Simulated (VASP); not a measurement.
VN2, 6 atoms in the cell. The structure is tetragonal, space group I4/mcm (No. 140). Conventional cell: a = 3.904 Å, b = 3.904 Å, c = 5.849 Å, α = 90.00°, β = 90.00°, γ = 90.00°. Within 3.0 Å of V (site symmetry 422) lie 16 N at 2.15 to 2.84 Å and 6 V at 2.76 to 2.92 Å. Within 1.7 Å of N (site symmetry m2m) lie 1 N at 1.26 Å.  This cell differs from its parent crystal: ratio of the length along z to the lengths across it x 1.3, volume and fractional coordinates fixed.

| Quantity | Value |
| --- | --- |
| Program | VASP 6.6.1 |
| Task | single point |
| Functional | PBEsol |
| Potentials or basis | VASP PAW PBE potentials, release 64 (V_sv, N) |
| Cutoff | 520 eV |
| k mesh | 18 × 18 × 18 |
| Occupations | gaussian, width 0.15 eV |
| Spin | no spin polarisation |
| Dipole correction | no |
| Further INCAR settings | ALGO = Normal; EDIFF = 1e-06; NBANDS = 32 |

Potentials or basis: VASP PAW PBE potentials, release 64 (V_sv, N).

Launch:

```bash
$ cat potpaw_PBE.64/V_sv/POTCAR potpaw_PBE.64/N/POTCAR > POTCAR
$ mpirun -np 1 vasp_std > vasp.out
```

Hardware: 1 thread of Intel(R) Xeon(R) 6975P-C (Granite Rapids), on a shared host.

Question: Estimate the wall time of this run.

Answer: Wall time 5 min on 1 thread of Intel(R) Xeon(R) 6975P-C (Granite Rapids), with other jobs on the host, peak memory 0.59 GiB. Counts: scf iterations 15, k points 480.
